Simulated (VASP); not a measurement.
# GeH2W8C8 in VASP: relaxation of the atoms with PBE+D3(BJ)

Aim: the relaxation of the atoms of GeH2W8C8 with PBE+D3(BJ).

Program: VASP 6.6.1. These are calculated values, not measurements. Logs are shortened: lines on timing, memory, paths and dates and some standing lists are left out, and cuts for length are marked.

## Step 1: The cell of the first run

The cell holds a slab with vacuum, 19 atoms: a = 5.783 Å, b = 5.783 Å, c = 17.245 Å, α = 90.00°, β = 90.00°, γ = 120.00°.

## Step 2: Relaxation of the atoms, PBE+D3(BJ)

Contents of INCAR:

```
SYSTEM = GeH2W8C8
PREC = Accurate
ENCUT = 520
EDIFF = 1E-6
ISMEAR = 0
SIGMA = 0.15
LREAL = Auto
LASPH = .True.
NELM = 60
ALGO = Normal
ISIF = 2
LWAVE = .False.
LCHARG = .False.
GGA = PE
IVDW = 12
IBRION = 2
NSW = 80
EDIFFG = -0.03
KPAR = 2
```

Contents of KPOINTS:

```
regular mesh
0
Gamma
  3 3 1
  0 0 0
```

Contents of POSCAR:

```
GeH2W8C8
1.0
    5.7832000000      0.0000000000      0.0000000000
   -2.8916000000      5.0083980000      0.0000000000
    0.0000000000      0.0000000000     17.2447000000
W C Ge H
8 8 1 2
Selective dynamics
Direct
    0.0000000000      0.0000000000      0.0579888000  F F F
    0.0000000000      0.0000000000      0.2220856000  T T T
    0.0000000000      0.5000000000      0.0579888000  F F F
    0.0000000000      0.5000000000      0.2220856000  T T T
    0.5000000000      0.0000000000      0.0579888000  F F F
    0.5000000000      0.0000000000      0.2220856000  T T T
    0.5000000000      0.5000000000      0.0579888000  F F F
    0.5000000000      0.5000000000      0.2220856000  T T T
    0.3333333000      0.1666667000      0.1400372000  T T T
    0.3333333000      0.1666667000      0.3041340000  T T T
    0.3333333000      0.6666667000      0.1400372000  T T T
    0.3333333000      0.6666667000      0.3041340000  T T T
    0.8333333000      0.1666667000      0.1400372000  T T T
    0.8333333000      0.1666667000      0.3041340000  T T T
    0.8333333000      0.6666667000      0.1400372000  T T T
    0.8333333000      0.6666667000      0.3041340000  T T T
    0.4770582000     -0.0335513000      0.3887977000  T T T
    0.2231104000     -0.1636499000      0.4441191000  T T T
    0.7310060000      0.0965473000      0.4441191000  T T T
```

Potentials or basis: VASP PAW PBE potentials, release 64 (W_sv, C, Ge_d, H).

Command:

```bash
$ cat potpaw_PBE.64/W_sv/POTCAR potpaw_PBE.64/C/POTCAR potpaw_PBE.64/Ge_d/POTCAR potpaw_PBE.64/H/POTCAR > POTCAR
$ mpirun -np 2 vasp_std > vasp.out
```

OUTCAR:

```text
SYSTEM = GeH2W8C8
   PREC = Accurate
   ENCUT = 520
   EDIFF = 1E-6
   ISMEAR = 0
   LREAL = Auto
   LASPH = .True.
   NELM = 60
   ISIF = 2
   GGA = PE
   IVDW = 12
   IBRION = 2
   NSW = 80
   EDIFFG = -0.03
 IVDW          = 12

 ion  position               nearest neighbor table
   1  0.000  0.000  0.058-  15 2.19   9 2.19  13 2.19   2 2.83   7 2.89   3 2.89   3 2.89   7 2.89
                             5 2.89   5 2.89
   2  0.000  0.000  0.222-  15 2.19  16 2.19   9 2.19  10 2.19  13 2.19  14 2.19   1 2.83   4 2.89
                             8 2.89   4 2.89   8 2.89   6 2.89   6 2.89
   3  0.000  0.500  0.058-  13 2.19  11 2.19  15 2.19   4 2.83   5 2.89   1 2.89   1 2.89   5 2.89
                             7 2.89   7 2.89
   4  0.000  0.500  0.222-  13 2.19  14 2.19  11 2.19  12 2.19  15 2.19  16 2.19   3 2.83   2 2.89
                             6 2.89   2 2.89   6 2.89   8 2.89   8 2.89
   5  0.500  0.000  0.058-  11 2.19  13 2.19   9 2.19   6 2.83   7 2.89   3 2.89   7 2.89   3 2.89
                             1 2.89   1 2.89
   6  0.500  0.000  0.222-  11 2.19  12 2.19  13 2.19  14 2.19   9 2.19  10 2.19   5 2.83  17 2.88
                             8 2.89   4 2.89   8 2.89   4 2.89   2 2.89   2 2.89
   7  0.500  0.500  0.058-   9 2.19  15 2.19  11 2.19   8 2.83   1 2.89   5 2.89   5 2.89   1 2.89
                             3 2.89   3 2.89
   8  0.500  0.500  0.222-   9 2.19  10 2.19  15 2.19  16 2.19  11 2.19  12 2.19   7 2.83   6 2.89
                             2 2.89   6 2.89   2 2.89   4 2.89   4 2.89
   9  0.333  0.167  0.140-   8 2.19   7 2.19   2 2.19   1 2.19   6 2.19   5 2.19
  10  0.333  0.167  0.304-   8 2.19   2 2.19   6 2.19  17 2.26
  11  0.333  0.667  0.140-   6 2.19   5 2.19   4 2.19   3 2.19   8 2.19   7 2.19
  12  0.333  0.667  0.304-  17 2.09   6 2.19   4 2.19   8 2.19
  13  0.833  0.167  0.140-   4 2.19   3 2.19   6 2.19   5 2.19   2 2.19   1 2.19
  14  0.833  0.167  0.304-   4 2.19   6 2.19   2 2.19  17 2.31
  15  0.833  0.667  0.140-   2 2.19   1 2.19   8 2.19   7 2.19   4 2.19   3 2.19
  16  0.833  0.667  0.304-   2 2.19   8 2.19   4 2.19
  17  0.477  0.966  0.389-  19 1.59  18 1.59  12 2.09  10 2.26  14 2.31   6 2.88
  18  0.223  0.836  0.444-  17 1.59
  19  0.731  0.097  0.444-  17 1.59

  LATTYP: Found a hexagonal cell.
 ALAT       =     5.7832000000
 C/A-ratio  =     2.9818612533

  Lattice vectors:

 A1 = (   5.7832000000,   0.0000000000,   0.0000000000)
 A2 = (  -2.8916000000,   5.0083980000,   0.0000000000)
 A3 = (   0.0000000000,   0.0000000000,  17.2447000000)

Analysis of symmetry for initial positions (statically):
=====================================================================
 Subroutine PRICEL returns:
 Original cell was already a primitive cell.

 Routine SETGRP: Setting up the symmetry group for a
 hexagonal supercell.

 Subroutine GETGRP returns: Found  1 space group operations
 (whereof  1 operations were pure point group operations)
 out of a pool of 24 trial point group operations.

The static configuration has the point symmetry C_1 .

Analysis of symmetry for dynamics (positions and initial velocities):
=====================================================================
 Subroutine PRICEL returns:
 Original cell was already a primitive cell.

 Routine SETGRP: Setting up the symmetry group for a
 hexagonal supercell.

 Subroutine GETGRP returns: Found  1 space group operations
 (whereof  1 operations were pure point group operations)
 out of a pool of 24 trial point group operations.

The dynamic configuration has the point symmetry C_1 .

Analysis of constrained symmetry for selective dynamics:
=====================================================================
 Subroutine PRICEL returns:
 Original cell was already a primitive cell.

 Routine SETGRP: Setting up the symmetry group for a
 hexagonal supercell.

 Subroutine GETGRP returns: Found  1 space group operations
 (whereof  1 operations were pure point group operations)
 out of a pool of 24 trial point group operations.

The constrained configuration has the point symmetry C_1 .

 Subroutine INISYM returns: Found  1 space group operations
 (whereof  1 operations are pure point group operations),
 and found     1 'primitive' translations

----------------------------------------------------------------------------------------

                                     Primitive cell

  volume of cell :     499.4853

  direct lattice vectors                    reciprocal lattice vectors
     5.783200000  0.000000000  0.000000000     0.172914649  0.099832322  0.000000000
    -2.891600000  5.008398000  0.000000000     0.000000000  0.199664643  0.000000000
     0.000000000  0.000000000 17.244700000     0.000000000  0.000000000  0.057988831

  length of vectors
     5.783200000  5.783199900 17.244700000     0.199664640  0.199664643  0.057988831

  position of ions in fractional coordinates (direct lattice)
     0.000000000  0.000000000  0.057988800
     0.000000000  0.000000000  0.222085600
     0.000000000  0.500000000  0.057988800
     0.000000000  0.500000000  0.222085600
     0.500000000  0.000000000  0.057988800
     0.500000000  0.000000000  0.222085600
[... 11 lines left out ...]
     0.223110400  0.836350100  0.444119100
     0.731006000  0.096547300  0.444119100

  ion indices of the primitive-cell ions
   primitive index   ion index
                 1           1
                 2           2
                 3           3
                 4           4
                 5           5
                 6           6
[... 11 lines left out ...]
                18          18
                19          19

----------------------------------------------------------------------------------------

 KPOINTS: regular mesh

Automatic generation of k-mesh.
 Grid dimensions read from file:
 generate k-points for:    3    3    1

 Generating k-lattice:

  Cartesian coordinates                     Fractional coordinates (reciprocal lattice)
     0.057638216  0.033277441  0.000000000     0.333333333  0.000000000  0.000000000
     0.000000000  0.066554881  0.000000000     0.000000000  0.333333333  0.000000000
     0.000000000  0.000000000  0.057988831     0.000000000  0.000000000  1.000000000

  Length of vectors
     0.066554880  0.066554881  0.057988831

  Shift w.r.t. Gamma in fractional coordinates (k-lattice)
     0.000000000  0.000000000  0.000000000

 Subroutine IBZKPT returns following result:
 ===========================================

 Found      5 irreducible k-points:

 Following reciprocal coordinates:
            Coordinates               Weight
  0.000000  0.000000  0.000000      1.000000
  0.333333  0.000000  0.000000      2.000000
  0.000000  0.333333  0.000000      2.000000
 -0.333333  0.333333  0.000000      2.000000
  0.333333  0.333333  0.000000      2.000000
   k-points           NKPTS =      5   k-points in BZ     NKDIM =      5   number of bands    NBANDS=     96
   number of dos      NEDOS =    301   number of ions     NIONS =     19
   total plane-waves  NPLWV = 294912
   dimension x,y,z NGX =    48 NGY =   48 NGZ =  128
   dimension x,y,z NGXF=    96 NGYF=   96 NGZF=  256
   ions per type =               8   8   1   2
   NGX,Y,Z   is equivalent  to a cutoff of  13.80, 13.80, 12.34 a.u.
   NGXF,Y,Z  is equivalent  to a cutoff of  27.60, 27.60, 24.68 a.u.
 SYSTEM =  GeH2W8C8
   PREC   = accura    normal or accurate (medium, high low for compatibility)
   ISTART =      0    job   : 0-new  1-cont  2-samecut
   ICHARG =      2    charge: 1-file 2-atom 10-const
   ISPIN  =      1    spin polarized calculation?
   LNONCOLLINEAR =      F non collinear calculations
   LSORBIT =      F    spin-orbit coupling
   LASPH  =      T    aspherical Exc in radial PAW
   ENCUT  =  520.0 eV  38.22 Ry    6.18 a.u.  10.75 10.75 32.06*2*pi/ulx,y,z
   NELM   =     60;   NELMIN=  2; NELMDL= -5     # of ELM steps
   EDIFF  = 0.1E-05   stopping-criterion for ELM
   LREAL  =      T    real-space projection
   EDIFFG = -.3E-01   stopping-criterion for IOM
   NSW    =     80    number of steps for IOM
   IBRION =      2    ionic relax: 0-MD 1-quasi-New 2-CG
   NFREE  =      1    steps in history (QN), initial steepest desc. (CG)
   ISIF   =      2    stress and relaxation
   ISYM   =      2    0-nonsym 1-usesym 2-fastsym
   POTIM  = 0.5000    time-step for ionic-motion
   TEBEG  =    0.0;   TEEND  =   0.0 temperature during run
   PSTRESS=    0.0 pullay stress
   NELECT =     160.0000    total number of electrons
   NUPDOWN=      -1.0000    fix difference up-down
   EMIN   =  10.00;   EMAX   =-10.00  energy-range for DOS
   EFERMI =   0.00;   METHOD = LEGACY
   ISMEAR =     0;   SIGMA  =   0.15  broadening in eV -4-tet -1-fermi 0-gaus
   EFERMI_NEDOS =   21; number of points for ismear=-14 and -15
   IALGO  =     38    algorithm
   IMIX   =      4    mixing-type and parameters
     AMIX     =   0.40;   BMIX     =  1.00
     AMIX_MAG =   1.60;   BMIX_MAG =  1.00
  volume/ion in A,a.u.               =      26.29       177.40
  Fermi-wavevector in a.u.,A,eV,Ry     =   1.120144  2.116766 17.071543  1.254723
  Thomas-Fermi vector in A             =   2.256788
   LORBIT       =      0    0 simple, 1 ext, 2 COOP (PROOUT), +10 PAW based schemes
   GGA     = PE    functional components
   LHFCALC =     F    Hartree Fock is set to
   AEXX    =    0.0000 exact exchange contribution
   IVDW    =    12    specifies the selected vdW correction
   LEPSILON=     F    determine dielectric tensor
   LRPA    =     F    only Hartree local field effects (RPA)
 conjugate gradient relaxation of ions
 non-spin polarized calculation
 Gauss-broadening in eV      SIGMA  =   0.15
  energy-cutoff  :      520.00
  volume of cell :      499.49
 maximum number of plane-waves:     13461
 NGX is ok and might be reduce to    48

--------------------------------------- Ionic step        1  -------------------------------------------

 number of electron     159.9999996 magnetization

 Free energy of the ion-electron system (eV)
  ---------------------------------------------------
  ext. energy  EPLUGINS =         0.00000000
  ---------------------------------------------------
  free energy    TOTEN  =      -171.88979421 eV

  energy without entropy =     -171.77895933  energy(sigma->0) =     -171.83437677

------------------------ aborting loop because EDIFF is reached ----------------------------------------

 Edisp (eV)   -5.04152

 E8    (eV) :    -2.3681
[... 156 lines left out ...]
  FREE ENERGIE OF THE ION-ELECTRON SYSTEM (eV)
  ---------------------------------------------------
  free  energy   TOTEN  =      -179.0582001617 eV

  energy  without entropy=     -178.9827748706  energy(sigma->0) =     -179.02048752

[... ionic steps 4 to 42 ...]

--------------------------------------- Ionic step       43  -------------------------------------------

 number of electron     159.9999989 magnetization

------------------------ aborting loop because EDIFF is reached ----------------------------------------
[... 109 lines left out ...]
--------------------------------------- Ionic step       45  -------------------------------------------

 number of electron     159.9999988 magnetization

 Free energy of the ion-electron system (eV)
  ---------------------------------------------------
  ext. energy  EPLUGINS =         0.00000000
  ---------------------------------------------------
  free energy    TOTEN  =      -174.87345766 eV

  energy without entropy =     -174.79351375  energy(sigma->0) =     -174.83348570

 E-fermi :   0.9434     XC(G=0):  -6.3440

 val. band max:        0.9227826036   @ k =   0.3333   0.0000   0.0000
 cond. band min:       0.9964380041   @ k =   0.3333   0.3333   0.0000
 fundamental gap:      0.0736554006
 Fermi energy:         0.9433712584

 k-point     1 :       0.0000    0.0000    0.0000
  band No.  band energies     occupation
      1     -72.9744      2.00000
      2     -72.9461      2.00000
      3     -72.9293      2.00000
      4     -72.8947      2.00000
      5     -72.8852      2.00000
      6     -72.8808      2.00000
[... 84 lines left out ...]
     91       4.3540      0.00000
     92       4.3716      0.00000

 k-point     2 :       0.3333    0.0000    0.0000
  band No.  band energies     occupation
      1     -72.9680      2.00000
      2     -72.9330      2.00000
      3     -72.9284      2.00000
      4     -72.9051      2.00000
      5     -72.8852      2.00000
      6     -72.8842      2.00000
[... 84 lines left out ...]
     91       3.7730      0.00000
     92       3.9235      0.00000

 k-point     3 :       0.0000    0.3333    0.0000
  band No.  band energies     occupation
      1     -72.9643      2.00000
      2     -72.9371      2.00000
      3     -72.9316      2.00000
      4     -72.9021      2.00000
      5     -72.8905      2.00000
      6     -72.8818      2.00000
[... 84 lines left out ...]
     91       3.7743      0.00000
     92       3.9548      0.00000

 k-point     4 :      -0.3333    0.3333    0.0000
  band No.  band energies     occupation
      1     -72.9643      2.00000
      2     -72.9371      2.00000
      3     -72.9316      2.00000
      4     -72.9021      2.00000
      5     -72.8905      2.00000
      6     -72.8818      2.00000
[... 84 lines left out ...]
     91       3.7742      0.00000
     92       3.9563      0.00000

 k-point     5 :       0.3333    0.3333    0.0000
  band No.  band energies     occupation
      1     -72.9602      2.00000
      2     -72.9370      2.00000
      3     -72.9188      2.00000
      4     -72.9078      2.00000
      5     -72.9020      2.00000
      6     -72.8784      2.00000
[... 84 lines left out ...]
     91       3.5444      0.00000
     92       3.5557      0.00000
 [bands above 92 left out]

------------------------ aborting loop because EDIFF is reached ----------------------------------------

 Edisp (eV)   -5.16920

 E8    (eV) :    -2.4219
[... 42 lines left out ...]
  FREE ENERGIE OF THE ION-ELECTRON SYSTEM (eV)
  ---------------------------------------------------
  free  energy   TOTEN  =      -180.0426546457 eV

  energy  without entropy=     -179.9627107406  energy(sigma->0) =     -180.00268269

 reached required accuracy - stopping structural energy minimisation
```

Wall time 1.7 h (2 MPI ranks of Intel Xeon Platinum 8488C (Sapphire Rapids), shared host); peak memory 0.83 GiB.

Results:

* Free energy: -180.0427 eV
* Energy gained by relaxing: 163.8 meV/atom
* Ionic steps: 45
* Band gap on the k mesh: zero (bands 80 and 81 overlap by 0.49 eV)
* Dispersion energy per atom: -0.272 eV

The path:
| step | energy change (eV) | largest force on free atoms (eV/Å) | pressure (GPa) |
| --- | --- | --- | --- |
| 1 | 0.0000 | 4.8202 | -4.40 |
| 3 | -2.1269 | 1.1313 | -2.67 |
| 5 | -2.3265 | 1.0679 | -2.20 |
| 7 | -2.5825 | 0.8506 | -0.84 |
| 9 | -2.7678 | 0.7542 | 0.53 |
| 11 | -2.8963 | 0.5449 | 1.36 |
| 13 | -2.9525 | 0.4678 | 1.35 |
| 15 | -2.9922 | 0.2963 | 1.06 |
| 17 | -3.0153 | 0.2260 | 0.88 |
| 19 | -3.0343 | 0.2297 | 0.53 |
| 21 | -3.0428 | 0.1816 | 0.56 |
| 23 | -3.0516 | 0.1887 | 0.64 |
| 25 | -3.0658 | 0.2736 | 0.78 |
| 27 | -3.0820 | 0.1916 | 0.97 |
| 29 | -3.0897 | 0.1489 | 1.18 |
| 31 | -3.0947 | 0.1323 | 1.16 |
| 33 | -3.0984 | 0.1253 | 1.10 |
| 35 | -3.1026 | 0.0962 | 1.05 |
| 37 | -3.1072 | 0.1252 | 0.87 |
| 39 | -3.1090 | 0.1151 | 0.78 |
| 41 | -3.1104 | 0.0713 | 0.80 |
| 43 | -3.1110 | 0.0409 | 0.80 |
| 45 | -3.1113 | 0.0263 | 0.82 |

Final structure:
```xyz
19
Lattice="5.7832 0.0000 0.0000 -2.8916 5.0084 0.0000 0.0000 0.0000 17.2447" Properties=species:S:1:pos:R:3 pbc="T T T"
W     0.0000    0.0000    1.0000
W     0.0088    0.0014    3.8592
W    -1.4458    2.5042    1.0000
W    -1.4429    2.5166    3.8602
W     2.8916    0.0000    1.0000
W     2.9044    0.0114    3.8244
W     1.4458    2.5042    1.0000
W     1.4437    2.5069    3.8875
C     1.4429    0.8419    2.3274
C     1.4758    0.8336    5.0964
C     0.0029    3.3358    2.3278
C     0.0104    3.3740    5.0985
C     4.3394    0.8372    2.3079
C     4.3575    0.8507    4.9676
C     2.8878    3.3371    2.3266
C     2.9010    3.3489    5.0077
Ge   -0.5807    4.6832    6.4807
H    -1.7580    4.0049    7.2194
H     3.4232    0.3322    7.3133
```

Levels at points of the mesh, in eV from the Fermi level:
```tsv
k point	band 77	band 78	band 79	band 80	band 81	band 82	band 83	band 84	band 85	band 86
(0.00, 0.00, 0.00)	0.23	0.30	0.33	0.47	0.54	0.57	1.10	1.20	2.22	2.26
```

Caveat: the k points lie up to 0.42 Å⁻¹ apart; there is no dipole correction, which matters where the two faces differ; spin-orbit coupling is left out, which moves the levels of the heavy elements.

The gap in the log of VASP goes by the Fermi energy; the results here count the filled bands.